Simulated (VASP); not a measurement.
# Si11N16 (a cell with a defect) (vacancy hop of Si in the basal plane) in VASP: notebook

Runs on Si11N16 (a cell with a defect) (vacancy hop of Si in the basal plane). Level: PBE. Tasks: single point.

All numbers are computed with VASP 6.6.1; they aren't measurements. Logs are shortened: lines on timing, memory, paths and dates and some standing lists are left out, and cuts for length are marked.

### Step 1. The cell of the first run

The cell holds a defect, 27 atoms: a = 7.664 Å, b = 7.664 Å, c = 5.853 Å, α = 90.00°, β = 90.00°, γ = 120.00°.

### Step 2. Single point, PBE

INCAR reads:

```
SYSTEM = Si11N16
ALGO = Normal
EDIFF = 1E-6
ENCUT = 520
GGA = PE
GGA_COMPAT = .False.
ISIF = 2
ISMEAR = -1
LASPH = .True.
LCHARG = .False.
LREAL = .False.
LWAVE = .False.
NBANDS = 81
NELECT = 128.0
NELM = 120
PREC = Accurate
SIGMA = 0.01
```

KPOINTS reads:

```
k-points
0
Gamma
  1 1 1
  0 0 0
```

POSCAR reads:

```
Si11N16
1.0
    7.6639217100      0.0000000000      0.0000000000
   -3.8319608600      6.6371509000      0.0000000000
    0.0000000000      0.0000000000      5.8525451500
Si N
11 16
Direct
    0.1879926233      0.8150888961      0.3896168148
    0.4140561571      0.2336479950      0.1201547330
    0.8257653205      0.5910691288      0.1167263101
    0.2031856347      0.4176234715      0.3784715783
    0.5864315889      0.7765506733      0.3627828484
    0.7874250630      0.1805496090      0.1258247448
    0.2102723898      0.8194168073      0.8756680843
    0.6193922865      0.4656579377      0.5482527546
    0.1986658804      0.4142711295      0.8831419267
    0.5927013490      0.7720023361      0.8738982560
    0.7926948452      0.1831425891      0.6264785501
    0.3253466103      0.6759560040      0.3634637488
    0.6711502903      0.3227979945      0.1278331018
    0.9291155668      0.6568339436      0.3739749022
    0.2811354949      0.9710402998      0.1358157826
    0.6766506396      0.7163527049      0.1182065208
    0.4016086422      0.3624580842      0.3688704563
    0.0488919413      0.3222277197      0.1362285945
    0.7222352609      0.0369089092      0.3742175317
    0.3382957564      0.6777504486      0.8864777404
    0.6751264788      0.3060468310      0.6408726296
    0.9728725383      0.6393363755      0.8984926840
    0.2613193495      0.9351737053      0.6301841174
    0.6392915717      0.6954318305      0.6173884878
    0.3585236703      0.3284079318      0.8931951597
    0.0600957585      0.3249764895      0.6246988116
    0.7305990797      0.0367728569      0.8751076444
```

Potentials or basis: VASP PAW PBE potentials, release 64 (Si, N).

Launch:

```console
> cat potpaw_PBE.64/Si/POTCAR potpaw_PBE.64/N/POTCAR > POTCAR
> mpirun -np 1 vasp_gam > vasp.out
```

OUTCAR:

```text
SYSTEM = Si11N16
   EDIFF = 1E-6
   ENCUT = 520
   GGA = PE
   ISIF = 2
   ISMEAR = -1
   LASPH = .True.
   LREAL = .False.
   NELECT = 128.0
   NELM = 120
   PREC = Accurate

 ion  position               nearest neighbor table
   1  0.188  0.815  0.390-  23 1.62  14 1.73  15 1.81  12 1.84   7 2.85   3 2.90   7 3.01   4 3.11

   2  0.414  0.234  0.120-  25 1.67  13 1.73  15 1.75  17 1.79   3 2.97   9 2.97   8 3.02   4 3.03
                             6 3.09   7 3.10
   3  0.826  0.591  0.117-  22 1.62  14 1.66  13 1.79  16 1.82   8 2.88   1 2.90   7 2.93   2 2.97
                             6 3.01  10 3.10
   4  0.203  0.418  0.378-  12 1.72  26 1.73  18 1.75  17 1.77   5 2.85   9 2.90   9 2.95   2 3.03
                            11 3.10   1 3.11   6 3.14
   5  0.586  0.777  0.363-  19 1.73  24 1.74  12 1.75  16 1.75   8 2.74   4 2.85  10 2.86  10 2.99
                             6 3.02  11 3.11
   6  0.787  0.181  0.126-  13 1.72  18 1.74  19 1.74  27 1.75  11 2.92  11 2.93   3 3.01   5 3.02
                             9 3.08   2 3.09  10 3.09   4 3.14
   7  0.210  0.819  0.876-  23 1.63  22 1.65  20 1.79  15 1.83   1 2.85   3 2.93   1 3.01   9 3.06
                             2 3.10  10 3.13
   8  0.619  0.466  0.548-  21 1.58  24 1.74  17 1.79  14 2.31   5 2.74   3 2.88   2 3.02  11 3.09
                            10 3.11
   9  0.199  0.414  0.883-  25 1.66  20 1.75  26 1.78  18 1.79  10 2.89   4 2.90   4 2.95   2 2.97
                             7 3.06   6 3.08  11 3.09
  10  0.593  0.772  0.874-  16 1.71  20 1.71  24 1.71  27 1.76   5 2.86   9 2.89   5 2.99   6 3.09
                            11 3.09   3 3.10   8 3.11   7 3.13
  11  0.793  0.183  0.626-  21 1.60  27 1.75  19 1.77  26 1.78   6 2.92   6 2.93   8 3.09  10 3.09
                             9 3.09   4 3.10   5 3.11
  12  0.325  0.676  0.363-   4 1.72   5 1.75   1 1.84
  13  0.671  0.323  0.128-   6 1.72   2 1.73   3 1.79
  14  0.929  0.657  0.374-   3 1.66   1 1.73   8 2.31
  15  0.281  0.971  0.136-   2 1.75   1 1.81   7 1.83
  16  0.677  0.716  0.118-  10 1.71   5 1.75   3 1.82
  17  0.402  0.362  0.369-   4 1.77   8 1.79   2 1.79
  18  0.049  0.322  0.136-   6 1.74   4 1.75   9 1.79
  19  0.722  0.037  0.374-   5 1.73   6 1.74  11 1.77
  20  0.338  0.678  0.886-  10 1.71   9 1.75   7 1.79
  21  0.675  0.306  0.641-   8 1.58  11 1.60
  22  0.973  0.639  0.898-   3 1.62   7 1.65
  23  0.261  0.935  0.630-   1 1.62   7 1.63
  24  0.639  0.695  0.617-  10 1.71   8 1.74   5 1.74
  25  0.359  0.328  0.893-   9 1.66   2 1.67
  26  0.060  0.325  0.625-   4 1.73  11 1.78   9 1.78
  27  0.731  0.037  0.875-  11 1.75   6 1.75  10 1.76

  LATTYP: Found a hexagonal cell.
 ALAT       =     7.6639217100
 C/A-ratio  =     0.7636488695

  Lattice vectors:

 A1 = (   7.6639217100,   0.0000000000,   0.0000000000)
 A2 = (  -3.8319608600,   6.6371509000,   0.0000000000)
 A3 = (   0.0000000000,   0.0000000000,   5.8525451500)

Analysis of symmetry for initial positions (statically):
=====================================================================
 Subroutine PRICEL returns:
 Original cell was already a primitive cell.

 Routine SETGRP: Setting up the symmetry group for a
 hexagonal supercell.

 Subroutine GETGRP returns: Found  1 space group operations
 (whereof  1 operations were pure point group operations)
 out of a pool of 24 trial point group operations.

The static configuration has the point symmetry C_1 .

Analysis of symmetry for dynamics (positions and initial velocities):
=====================================================================
 Subroutine PRICEL returns:
 Original cell was already a primitive cell.

 Routine SETGRP: Setting up the symmetry group for a
 hexagonal supercell.

 Subroutine GETGRP returns: Found  1 space group operations
 (whereof  1 operations were pure point group operations)
 out of a pool of 24 trial point group operations.

The dynamic configuration has the point symmetry C_1 .

 Subroutine INISYM returns: Found  1 space group operations
 (whereof  1 operations are pure point group operations),
 and found     1 'primitive' translations

----------------------------------------------------------------------------------------

                                     Primitive cell

  volume of cell :     297.6991

  direct lattice vectors                    reciprocal lattice vectors
     7.663921710  0.000000000  0.000000000     0.130481500  0.075333529  0.000000000
    -3.831960860  6.637150900  0.000000000     0.000000000  0.150667058  0.000000000
     0.000000000  0.000000000  5.852545150     0.000000000  0.000000000  0.170865833

  length of vectors
     7.663921710  7.663921718  5.852545150     0.150667058  0.150667058  0.170865833

  position of ions in fractional coordinates (direct lattice)
     0.187992623  0.815088896  0.389616815
     0.414056157  0.233647995  0.120154733
     0.825765320  0.591069129  0.116726310
     0.203185635  0.417623472  0.378471578
     0.586431589  0.776550673  0.362782848
     0.787425063  0.180549609  0.125824745
[... 19 lines left out ...]
     0.060095758  0.324976490  0.624698812
     0.730599080  0.036772857  0.875107644

  ion indices of the primitive-cell ions
   primitive index   ion index
                 1           1
                 2           2
                 3           3
                 4           4
                 5           5
                 6           6
[... 19 lines left out ...]
                26          26
                27          27

----------------------------------------------------------------------------------------

 KPOINTS: k-points

Automatic generation of k-mesh.
 Grid dimensions read from file:
 generate k-points for:    1    1    1

 Generating k-lattice:

  Cartesian coordinates                     Fractional coordinates (reciprocal lattice)
     0.130481500  0.075333529  0.000000000     1.000000000 -0.000000000  0.000000000
     0.000000000  0.150667058  0.000000000     0.000000000  1.000000000  0.000000000
     0.000000000  0.000000000  0.170865833     0.000000000  0.000000000  1.000000000

  Length of vectors
     0.150667058  0.150667058  0.170865833

  Shift w.r.t. Gamma in fractional coordinates (k-lattice)
     0.000000000  0.000000000  0.000000000

 Subroutine IBZKPT returns following result:
 ===========================================

 Found      1 irreducible k-points:

 Following reciprocal coordinates:
            Coordinates               Weight
  0.000000  0.000000  0.000000      1.000000
   k-points           NKPTS =      1   k-points in BZ     NKDIM =      1   number of bands    NBANDS=     81
   number of dos      NEDOS =    301   number of ions     NIONS =     27
   total plane-waves  NPLWV = 172800
   dimension x,y,z NGX =    60 NGY =   60 NGZ =   48
   dimension x,y,z NGXF=   120 NGYF=  120 NGZF=   96
   ions per type =              11  16
   NGX,Y,Z   is equivalent  to a cutoff of  13.02, 13.02, 13.63 a.u.
   NGXF,Y,Z  is equivalent  to a cutoff of  26.03, 26.03, 27.27 a.u.
 SYSTEM =  Si11N16
   PREC   = accura    normal or accurate (medium, high low for compatibility)
   ISTART =      0    job   : 0-new  1-cont  2-samecut
   ICHARG =      2    charge: 1-file 2-atom 10-const
   ISPIN  =      1    spin polarized calculation?
   LNONCOLLINEAR =      F non collinear calculations
   LSORBIT =      F    spin-orbit coupling
   LASPH  =      T    aspherical Exc in radial PAW
   ENCUT  =  520.0 eV  38.22 Ry    6.18 a.u.  14.25 14.25 10.88*2*pi/ulx,y,z
   NELM   =    120;   NELMIN=  2; NELMDL= -5     # of ELM steps
   EDIFF  = 0.1E-05   stopping-criterion for ELM
   LREAL  =      F    real-space projection
   EDIFFG = 0.1E-04   stopping-criterion for IOM
   NSW    =      0    number of steps for IOM
   IBRION =     -1    ionic relax: 0-MD 1-quasi-New 2-CG
   NFREE  =      0    steps in history (QN), initial steepest desc. (CG)
   ISIF   =      2    stress and relaxation
   ISYM   =      2    0-nonsym 1-usesym 2-fastsym
   POTIM  = 0.5000    time-step for ionic-motion
   TEBEG  =    0.0;   TEEND  =   0.0 temperature during run
   PSTRESS=    0.0 pullay stress
   NELECT =     128.0000    total number of electrons
   NUPDOWN=      -1.0000    fix difference up-down
   EMIN   =  10.00;   EMAX   =-10.00  energy-range for DOS
   EFERMI =   0.00;   METHOD = LEGACY
   ISMEAR =    -1;   SIGMA  =   0.01  broadening in eV -4-tet -1-fermi 0-gaus
   EFERMI_NEDOS =   21; number of points for ismear=-14 and -15
   IALGO  =     38    algorithm
   IMIX   =      4    mixing-type and parameters
     AMIX     =   0.40;   BMIX     =  1.00
     AMIX_MAG =   1.60;   BMIX_MAG =  1.00
  volume/ion in A,a.u.               =      11.03        74.41
  Fermi-wavevector in a.u.,A,eV,Ry     =   1.235622  2.334987 20.772856  1.526762
  Thomas-Fermi vector in A             =   2.370264
   LORBIT       =      0    0 simple, 1 ext, 2 COOP (PROOUT), +10 PAW based schemes
   GGA     = PE    functional components
   LHFCALC =     F    Hartree Fock is set to
   AEXX    =    0.0000 exact exchange contribution
   IVDW    =     0    specifies the selected vdW correction
   LEPSILON=     F    determine dielectric tensor
   LRPA    =     F    only Hartree local field effects (RPA)
 non-spin polarized calculation
  energy-cutoff  :      520.00
  volume of cell :      297.70
 maximum number of plane-waves:      3992
 NGX is ok and might be reduce to    60
   NGX = 29   NGY = 29   NGZ = 21

 number of electron     127.9999999 magnetization

 Free energy of the ion-electron system (eV)
  ---------------------------------------------------
  ext. energy  EPLUGINS =         0.00000000
  ---------------------------------------------------
  free energy    TOTEN  =      -181.89332628 eV

  energy without entropy =     -181.89332628  energy(sigma->0) =     -181.89332628

 E-fermi :   6.6238     XC(G=0): -10.6418

 val. band max:        6.3541858175   @ k =   0.0000   0.0000   0.0000
 cond. band min:       9.3011215502   @ k =   0.0000   0.0000   0.0000
 fundamental gap:      2.9469357327
 Fermi energy:         6.6238005196

 k-point     1 :       0.0000    0.0000    0.0000
  band No.  band energies     occupation
      1     -12.5053      2.00000
      2     -11.0773      2.00000
      3     -10.8743      2.00000
      4     -10.3971      2.00000
      5     -10.1768      2.00000
      6      -9.9733      2.00000
[... 68 lines left out ...]
     75      12.2097      0.00000
     76      12.5768      0.00000
 [bands above 76 left out]

------------------------ aborting loop because EDIFF is reached ----------------------------------------

  FORCE on cell =-STRESS in cart. coord.  units (eV):
  Direction    XX          YY          ZZ          XY          YZ          ZX
  --------------------------------------------------------------------------------------
  -------------------------------------------------------------------------------------
  Total       36.2237495     41.8454692     71.1439656     -2.6072839     -3.0065725      0.7865700
  in kB      194.9514457    225.2068005    382.8874467    -14.0320585    -16.1809768      4.2332159
  external PRESSURE =     267.6818976 kB  Pullay stress =       0.0000000 kB

 VOLUME and BASIS-vectors are now :
 -----------------------------------------------------------------------------
  energy-cutoff  :      520.00
  volume of cell :      297.70
      direct lattice vectors                 reciprocal lattice vectors
     7.663921710  0.000000000  0.000000000     0.130481500  0.075333529  0.000000000
    -3.831960860  6.637150900  0.000000000     0.000000000  0.150667058  0.000000000
     0.000000000  0.000000000  5.852545150     0.000000000  0.000000000  0.170865833

 POSITION                                       TOTAL-FORCE (eV/Angst)
 -----------------------------------------------------------------------------------
     -1.68263      5.40987      2.28025        -0.000667     -0.003372     -0.014446
      2.27796      1.55076      0.70321         0.020036      0.005411     -0.007052
      4.06365      3.92302      0.68315        -0.055340     -0.013646      0.011843
     -0.04312      2.77183      2.21502        -0.019694     -0.020949     -0.004241
      1.51865      5.15408      2.12320         0.017440      0.011762      0.010424
      5.34291      1.19833      0.73639         0.014500      0.005416     -0.000510
[... 19 lines left out ...]
     -0.78473      2.15692      3.65608        -0.000571     -0.000716      0.000743
      5.45834      0.24407      5.12161         0.001009     -0.007484      0.000406
 -----------------------------------------------------------------------------------
    total drift:                                0.000407     -0.001114      0.000783

  FREE ENERGIE OF THE ION-ELECTRON SYSTEM (eV)
  ---------------------------------------------------
  free  energy   TOTEN  =      -181.8933262784 eV

  energy  without entropy=     -181.8933262784  energy(sigma->0) =     -181.89332628
```

It took 54 s on 1 thread of Intel Xeon Platinum 8259CL at 2.50GHz (Skylake/Cascade Lake), shared host; peak memory 0.39 GiB.

Results:

| Item | Value |
| --- | --- |
| Free energy | -181.8933 eV |
| Largest force | 0.058 eV/Å |

Forces on the atoms (eV/Å):
```
Si  -0.001 -0.003 -0.014
Si   0.020  0.005 -0.007
Si  -0.055 -0.014  0.012
Si  -0.020 -0.021 -0.004
Si   0.017  0.012  0.010
Si   0.015  0.005 -0.001
Si   0.026  0.013 -0.007
Si  -0.013  0.005  0.042
Si  -0.049  0.006 -0.004
Si   0.009  0.005 -0.011
Si   0.021 -0.007 -0.006
N   -0.007  0.016 -0.007
N   -0.028  0.006 -0.001
N    0.031  0.019 -0.014
N   -0.002 -0.010 -0.002
N    0.021 -0.014  0.000
N   -0.021 -0.007 -0.032
N    0.013  0.002  0.005
N   -0.001  0.002  0.000
N   -0.013  0.015  0.005
N   -0.002  0.001  0.011
N    0.044 -0.034  0.010
N   -0.013  0.010  0.001
N   -0.013 -0.009 -0.002
N    0.020  0.003  0.013
N   -0.001 -0.001  0.001
N    0.001 -0.007  0.000
```

Caveat: the k points lie up to 1.07 Å⁻¹ apart; the cell carries a net charge on a neutralising background, which shifts energy and pressure; the cell is charged against a uniform background, so pressure and absolute levels hang on convention.

(Continued in part 2 of 3.)
